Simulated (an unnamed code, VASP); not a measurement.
One calculation of BN, two programs

INCAR

```
SYSTEM = BN
PREC = Accurate
ENCUT = 600
EDIFF = 1E-6
ISMEAR = 0
SIGMA = 0.05
LREAL = .FALSE.
LASPH = .TRUE.
NELM = 120
ALGO = Normal
ISIF = 2
LWAVE = .FALSE.
LCHARG = .FALSE.
GGA = PE
NBANDS = 26
GGA_COMPAT = .FALSE.
```

The input KPOINTS:

```
regular mesh
0
G
  6 6 10
  0 0 0
```

The input POSCAR:

```
BN
1.0
    4.4226829661      0.0000000000     -0.3095878076
    0.0000000000      4.4226829661      0.0000000000
   -0.1784435456      0.0000000000      2.5491935092
B N
4 4
Direct
    0.1742811368      0.8257188632      0.5000000000
    0.3257188632      0.3257188632      0.0000000000
    0.6742811368      0.6742811368      0.0000000000
    0.8257188632      0.1742811368      0.5000000000
    0.8126115048      0.8126115048      0.5000000000
    0.3126115048      0.6873884952      0.0000000000
    0.6873884952      0.3126115048      0.0000000000
    0.1873884952      0.1873884952      0.5000000000
```

Input for the unnamed code:

```yaml
crystal:
  lattice:
    - [4.4226829661, 0.0, -0.3095878076]
    - [0.0, 4.4226829661, 0.0]
    - [-0.1784435456, 0.0, 2.5491935092]
  atoms:
    - { symbol: B, position: [0.1742811368, 0.8257188632, 0.5] }
    - { symbol: B, position: [0.3257188632, 0.3257188632, 0.0] }
    - { symbol: B, position: [0.6742811368, 0.6742811368, 0.0] }
    - { symbol: B, position: [0.8257188632, 0.1742811368, 0.5] }
    - { symbol: "N", position: [0.8126115048, 0.8126115048, 0.5] }
    - { symbol: "N", position: [0.3126115048, 0.6873884952, 0.0] }
    - { symbol: "N", position: [0.6873884952, 0.3126115048, 0.0] }
    - { symbol: "N", position: [0.1873884952, 0.1873884952, 0.5] }
basis:
  ecutwfc: 520.0
kpoints:
  mp_grid: { grid: [6, 6, 10] }
hamiltonian:
  xc: pbe
  pseudopotentials: { kind: paw, paw: { folder: soft_1 } }
scf:
  occupations: { method: gaussian, width: 0.05 }
output:
  forces: true
  stress: true
  eigenvalues: true
```

Change from the starting cell: engineering shear strain xz -0.1400, normal strain along z +0.0000.

Alike in both runs: task single point; functional PBE; k mesh 6 × 6 × 10; occupations gaussian, width 0.05 eV; no spin polarisation.

|  | VASP | unnamed code |
| --- | --- | --- |
| version | VASP 6.6.1 | unnamed code |
| potentials or method | VASP PAW PBE potentials, release 64 (B, N) | scalar-relativistic, plane waves, PAW |
| plane-wave cutoff (eV) | 600 | 520 |
| valence electrons in the cell | 32 | 32 |

The unnamed code gave:

```
gap on the k mesh at the Fermi level (eV)                     : 4.48
least direct gap on the mesh (eV)                             : 5.52
pressure (GPa)                                                : 4.8
traceless stress, the component that is largest in VASP (GPa) : 48.05
rms of the force components (eV/Å)                            : 0.471
```

Q: What did VASP give for the same quantities?

A: gap on the k mesh at the Fermi level (eV): 4.48; least direct gap on the mesh (eV): 5.51; pressure (GPa): 4.9; traceless stress, the component that is largest in VASP (GPa): 48.23; rms of the force components (eV/Å): 0.483.

Atom by atom the forces differ by 0.014 eV/Å (rms over components). The functional is the same, so the differences come from potentials, cutoffs and numerics.

How long it took:

- unnamed code: 13 s of wall time on 2 threads of an Arm Neoverse N1, started by `dft run input.yaml --threads 2 --pin off --max-ram 4096MiB --backend cpu --events-out ev --progress --plain --runs-dir out`.

Each run was timed once on a host shared with other jobs, which can slow it. A time includes anything else that the run computed. The unnamed code was a development build. These times show the scale of the cost.
